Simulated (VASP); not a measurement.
# Si (Fd-3m) in VASP: notebook

Runs on Si. Level: LDA. Tasks: relaxation of cell and atoms, single point.

Everything below comes from runs of VASP 6.6.1. Logs are shortened: lines on timing, memory, paths and dates and some standing lists are left out, and cuts for length are marked.

## Step 1: The cell of the first run

The structure is cubic, space group Fd-3m (No. 227). The conventional cell has a = 5.402 Å, b = 5.402 Å, c = 5.402 Å, α = 90.00°, β = 90.00°, γ = 90.00°. Within 3.1 Å of Si (site symmetry -43m) lie 4 Si at 2.34 Å.

## Step 2: Relaxation of cell and atoms, LDA

Input file INCAR:

```
PREC = Accurate ; ENCUT = 500
EDIFF = 1E-7 ; ISMEAR = 0
SIGMA = 0.02 ; LREAL = False
LASPH = True ; NELM = 120
ALGO = Normal ; ISIF = 3
LWAVE = False ; LCHARG = False
GGA = CA ; IBRION = 2
NSW = 100 ; EDIFFG = -0.002
GGA_COMPAT = False ; NELMIN = 4
```

Input file KPOINTS:

```
Automatic mesh
0
Gamma
  12 12 12
```

Input file POSCAR:

```
Si
1.0
    0.0000000000      2.7009244574      2.7009244574
    2.7009244574      0.0000000000      2.7009244574
    2.7009244574      2.7009244574      0.0000000000
Si
2
Direct
    0.0000000000      0.0000000000      0.0000000000
    0.2500000000      0.2500000000      0.2500000000
```

Potentials or basis: VASP PAW LDA potentials, release 64 (Si).

Command:

```console
cat potpaw_LDA.64/Si/POTCAR > POTCAR
mpirun -np 1 vasp_std > vasp.out
```

OUTCAR:

```text
PREC = Accurate
   ENCUT = 500
   EDIFF = 1E-7
   ISMEAR = 0
   LREAL = False
   LASPH = True
   NELM = 120
   ISIF = 3
   GGA = CA
   IBRION = 2
   NSW = 100
   EDIFFG = -0.002
   NELMIN = 4

 ion  position               nearest neighbor table
   1  0.000  0.000  0.000-   2 2.34   2 2.34   2 2.34   2 2.34
   2  0.250  0.250  0.250-   1 2.34   1 2.34   1 2.34   1 2.34

  LATTYP: Found a face centered cubic cell.
 ALAT       =     5.4018489148

  Lattice vectors:

 A1 = (   0.0000000000,   2.7009244574,   2.7009244574)
 A2 = (   2.7009244574,   0.0000000000,   2.7009244574)
 A3 = (   2.7009244574,   2.7009244574,   0.0000000000)

Analysis of symmetry for initial positions (statically):
=====================================================================
 Subroutine PRICEL returns:
 Original cell was already a primitive cell.

 Routine SETGRP: Setting up the symmetry group for a
 face centered cubic supercell.

 Subroutine GETGRP returns: Found 48 space group operations
 (whereof 24 operations were pure point group operations)
 out of a pool of 48 trial point group operations.

The static configuration has the point symmetry T_d .
 The point group associated with its full space group is O_h .

Analysis of symmetry for dynamics (positions and initial velocities):
=====================================================================
 Subroutine PRICEL returns:
 Original cell was already a primitive cell.

 Routine SETGRP: Setting up the symmetry group for a
 face centered cubic supercell.

 Subroutine GETGRP returns: Found 48 space group operations
 (whereof 24 operations were pure point group operations)
 out of a pool of 48 trial point group operations.

The dynamic configuration has the point symmetry T_d .
 The point group associated with its full space group is O_h .

 Subroutine INISYM returns: Found 48 space group operations
 (whereof 24 operations are pure point group operations),
 and found     1 'primitive' translations

----------------------------------------------------------------------------------------

                                     Primitive cell

  volume of cell :      39.4064

  direct lattice vectors                    reciprocal lattice vectors
     0.000000000  2.700924457  2.700924457    -0.185121801  0.185121801  0.185121801
     2.700924457  0.000000000  2.700924457     0.185121801 -0.185121801  0.185121801
     2.700924457  2.700924457  0.000000000     0.185121801  0.185121801 -0.185121801

  length of vectors
[... 98 lines left out ...]
   EFERMI_NEDOS =   21; number of points for ismear=-14 and -15
   IALGO  =     38    algorithm
   IMIX   =      4    mixing-type and parameters
     AMIX     =   0.40;   BMIX     =  1.00
     AMIX_MAG =   1.60;   BMIX_MAG =  1.00
  volume/ion in A,a.u.               =      19.70       132.96
  Fermi-wavevector in a.u.,A,eV,Ry     =   0.962164  1.818226 12.595721  0.925759
  Thomas-Fermi vector in A             =   2.091599
   LORBIT       =      0    0 simple, 1 ext, 2 COOP (PROOUT), +10 PAW based schemes
   GGA     = CA    functional components
   LHFCALC =     F    Hartree Fock is set to
   AEXX    =    0.0000 exact exchange contribution
   IVDW    =     0    specifies the selected vdW correction
   LEPSILON=     F    determine dielectric tensor
   LRPA    =     F    only Hartree local field effects (RPA)
 conjugate gradient relaxation of ions
 non-spin polarized calculation
 Gauss-broadening in eV      SIGMA  =   0.02
  energy-cutoff  :      500.00
  volume of cell :       39.41
 maximum number of plane-waves:      1018
   NGX = 13   NGY = 13   NGZ = 13

--------------------------------------- Ionic step        1  -------------------------------------------

 number of electron       8.0000001 magnetization

 Free energy of the ion-electron system (eV)
  ---------------------------------------------------
  ext. energy  EPLUGINS =         0.00000000
  ---------------------------------------------------
  free energy    TOTEN  =       -11.91970085 eV

  energy without entropy =      -11.91970085  energy(sigma->0) =      -11.91970085

------------------------ aborting loop because EDIFF is reached ----------------------------------------

  FORCE on cell =-STRESS in cart. coord.  units (eV):
  Direction    XX          YY          ZZ          XY          YZ          ZX
  --------------------------------------------------------------------------------------
  -------------------------------------------------------------------------------------
  Total        0.0127801      0.0127801      0.0127801     -0.0000000     -0.0000000     -0.0000000
  in kB        0.5196087      0.5196087      0.5196087     -0.0000000     -0.0000000     -0.0000000
  external PRESSURE =       0.5196087 kB  Pullay stress =       0.0000000 kB
[... 59 lines left out ...]
--------------------------------------- Ionic step        3  -------------------------------------------

 number of electron       8.0000001 magnetization

 Free energy of the ion-electron system (eV)
  ---------------------------------------------------
  ext. energy  EPLUGINS =         0.00000000
  ---------------------------------------------------
  free energy    TOTEN  =       -11.91970414 eV

  energy without entropy =      -11.91970414  energy(sigma->0) =      -11.91970414

 E-fermi :   6.0138     XC(G=0):  -9.6639

 val. band max:        5.9282750736   @ k =   0.0000   0.0000   0.0000
 cond. band min:       6.3711300270   @ k =   0.4167   0.4167   0.0000
 fundamental gap:      0.4428549534
 Fermi energy:         6.0138467037

 k-point     1 :       0.0000    0.0000    0.0000
  band No.  band energies     occupation
      1      -6.1350      2.00000
      2       5.9283      2.00000
      3       5.9283      2.00000
      4       5.9283      2.00000
      5       8.4590      0.00000
      6       8.4590      0.00000
      7       8.4590      0.00000
      8       9.3151      0.00000
[... 243 lines left out ...]
 k-point    24 :      -0.4167    0.1667    0.0000
  band No.  band energies     occupation
      1      -3.4818      2.00000
      2      -0.9145      2.00000
      3       2.8840      2.00000
      4       4.3162      2.00000
      5       8.0365      0.00000
      6       9.9460      0.00000
      7      10.2852      0.00000
      8      13.8599      0.00000

 [... further k-points ...]

------------------------ aborting loop because EDIFF is reached ----------------------------------------

  FORCE on cell =-STRESS in cart. coord.  units (eV):
  Direction    XX          YY          ZZ          XY          YZ          ZX
  --------------------------------------------------------------------------------------
  -------------------------------------------------------------------------------------
  Total       -0.0002102     -0.0002102     -0.0002102      0.0000000      0.0000000      0.0000000
  in kB       -0.0085416     -0.0085416     -0.0085416      0.0000000      0.0000000      0.0000000
  external PRESSURE =      -0.0085416 kB  Pullay stress =       0.0000000 kB
[... 17 lines left out ...]
  FREE ENERGIE OF THE ION-ELECTRON SYSTEM (eV)
  ---------------------------------------------------
  free  energy   TOTEN  =       -11.9197041391 eV

  energy  without entropy=      -11.9197041391  energy(sigma->0) =      -11.91970414

 reached required accuracy - stopping structural energy minimisation
```

OSZICAR:

```text
N       E                     dE             d eps       ncg     rms          rms(c)
DAV:   1     0.599006528737E+01    0.59901E+01   -0.32893E+03  1152   0.751E+02
DAV:   2    -0.119276966324E+02   -0.17918E+02   -0.16928E+02  1792   0.823E+01
DAV:   3    -0.121900330206E+02   -0.26234E+00   -0.26234E+00  1440   0.124E+01
[... 15 lines left out ...]
       N       E                     dE             d eps       ncg     rms          rms(c)
DAV:   1    -0.119197051721E+02   -0.29211E-05   -0.34888E-05  1376   0.338E-02    0.544E-03
DAV:   2    -0.119197044687E+02    0.70339E-06   -0.70821E-07  1520   0.574E-03    0.345E-03
DAV:   3    -0.119197041401E+02    0.32853E-06   -0.79428E-07  1432   0.447E-03    0.863E-04
DAV:   4    -0.119197041391E+02    0.10277E-08   -0.68325E-09   656   0.784E-04
   3 F= -.11919704E+02 E0= -.11919704E+02  d E =-.329351E-05
```

Wall time 30 s (1 thread of Intel Xeon (Emerald Rapids), shared host); peak memory 0.14 GiB.

What came out:

* Free energy: -11.9197 eV
* Relaxed volume: 19.71 Å³/atom
* Relaxed cell: a = 3.820 Å, b = 3.820 Å, c = 3.820 Å, α = 60.00°, β = 60.00°, γ = 60.00°
* Space group after relaxing (to 0.1 Å): Fd-3m (No. 227)
* Energy gained by relaxing: 0.0 meV/atom
* Ionic steps: 3
* Pressure after relaxing: 0.0 GPa
* Band gap on the k mesh: 0.44 eV (least direct gap 2.53 eV)

Final structure:
```
CELL_PARAMETERS angstrom
0.00000 2.70140 2.70140
2.70140 0.00000 2.70140
2.70140 2.70140 0.00000
ATOMIC_POSITIONS crystal
Si 0.00000 0.00000 0.00000
Si 0.25000 0.25000 0.25000
```

## Step 3: Single point, LDA

Input file INCAR:

```
SYSTEM = Si
  PREC = Accurate
  ENCUT = 500
  EDIFF = 1E-6
  ISMEAR = 0
  SIGMA = 0.02
  LREAL = .False.
  LASPH = .True.
  NELM = 120
  ALGO = Normal
  ISIF = 2
  LWAVE = .False.
  LCHARG = .False.
  GGA = CA
  NBANDS = 11
  GGA_COMPAT = .False.
```

Input file KPOINTS:

```
regular mesh
0
Gamma
  12 12 12
  0 0 0
```

POSCAR is that of step 2.

Potentials or basis: VASP PAW LDA potentials, release 64 (Si).

Command:

```console
cat potpaw_LDA.64/Si/POTCAR > POTCAR
mpirun -np 1 vasp_std > vasp.out
```

OUTCAR:

```text
SYSTEM = Si
   PREC = Accurate
   ENCUT = 500
   EDIFF = 1E-6
   ISMEAR = 0
   LREAL = .False.
   LASPH = .True.
   NELM = 120
   ISIF = 2
   GGA = CA

 ion  position               nearest neighbor table
   1  0.000  0.000  0.000-   2 2.34   2 2.34   2 2.34   2 2.34
   2  0.250  0.250  0.250-   1 2.34   1 2.34   1 2.34   1 2.34

  LATTYP: Found a face centered cubic cell.
 ALAT       =     5.4018489148

  Lattice vectors:

 A1 = (   0.0000000000,   2.7009244574,   2.7009244574)
 A2 = (   2.7009244574,   0.0000000000,   2.7009244574)
 A3 = (   2.7009244574,   2.7009244574,   0.0000000000)

Analysis of symmetry for initial positions (statically):
=====================================================================
 Subroutine PRICEL returns:
 Original cell was already a primitive cell.

 Routine SETGRP: Setting up the symmetry group for a
 face centered cubic supercell.

 Subroutine GETGRP returns: Found 48 space group operations
 (whereof 24 operations were pure point group operations)
 out of a pool of 48 trial point group operations.

The static configuration has the point symmetry T_d .
 The point group associated with its full space group is O_h .
[... 173 lines left out ...]
      3       5.9337      2.00000
      4       5.9337      2.00000
      5       8.4647      0.00000
      6       8.4647      0.00000
      7       8.4647      0.00000
      8       9.3267      0.00000
      9      13.6698      0.00000
     10      13.6698      0.00000
     11      13.6796      0.00000
[... 309 lines left out ...]
 k-point    24 :      -0.4167    0.1667    0.0000
  band No.  band energies     occupation
      1      -3.4786      2.00000
      2      -0.9112      2.00000
      3       2.8883      2.00000
      4       4.3210      2.00000
      5       8.0422      0.00000
      6       9.9528      0.00000
      7      10.2910      0.00000
      8      13.8675      0.00000
      9      14.4249      0.00000
     10      14.7079      0.00000
     11      17.0310      0.00000

 [... further k-points ...]

------------------------ aborting loop because EDIFF is reached ----------------------------------------

  FORCE on cell =-STRESS in cart. coord.  units (eV):
  Direction    XX          YY          ZZ          XY          YZ          ZX
  --------------------------------------------------------------------------------------
  -------------------------------------------------------------------------------------
  Total        0.0127869      0.0127869      0.0127869     -0.0000000     -0.0000000      0.0000000
  in kB        0.5198868      0.5198868      0.5198868     -0.0000000     -0.0000000      0.0000000
  external PRESSURE =       0.5198868 kB  Pullay stress =       0.0000000 kB

 VOLUME and BASIS-vectors are now :
 -----------------------------------------------------------------------------
  energy-cutoff  :      500.00
  volume of cell :       39.41
      direct lattice vectors                 reciprocal lattice vectors
     0.000000000  2.700924457  2.700924457    -0.185121801  0.185121801  0.185121801
     2.700924457  0.000000000  2.700924457     0.185121801 -0.185121801  0.185121801
     2.700924457  2.700924457  0.000000000     0.185121801  0.185121801 -0.185121801

 POSITION                                       TOTAL-FORCE (eV/Angst)
 -----------------------------------------------------------------------------------
      0.00000      0.00000      0.00000         0.000000      0.000000     -0.000000
      1.35046      1.35046      1.35046        -0.000000     -0.000000      0.000000
 -----------------------------------------------------------------------------------
    total drift:                                0.000000      0.000000     -0.000000

  FREE ENERGIE OF THE ION-ELECTRON SYSTEM (eV)
  ---------------------------------------------------
  free  energy   TOTEN  =       -11.9197008393 eV

  energy  without entropy=      -11.9197008393  energy(sigma->0) =      -11.91970084
```

It took 18 s on 1 thread of Intel Xeon 8481C, shared host; peak memory 0.14 GiB.

What came out:

* Free energy: -11.9197 eV
* Pressure: 0.1 GPa
* Band gap on the k mesh: 0.44 eV (least direct gap 2.53 eV)

Levels at points of the mesh, in eV from the valence-band top:
| k point | band 1 | band 2 | band 3 | band 4 | band 5 | band 6 | band 7 | band 8 |
| --- | --- | --- | --- | --- | --- | --- | --- | --- |
| (0.00, 0.00, 0.00) | -12.07 | 0.00 | 0.00 | 0.00 | 2.53 | 2.53 | 2.53 | 3.39 |
| (0.50, 0.00, 0.00) | -9.69 | -7.07 | -1.21 | -1.21 | 1.49 | 3.29 | 3.29 | 7.54 |
| (0.50, 0.50, 0.00) | -7.87 | -7.87 | -2.89 | -2.89 | 0.57 | 0.57 | 10.12 | 10.12 |
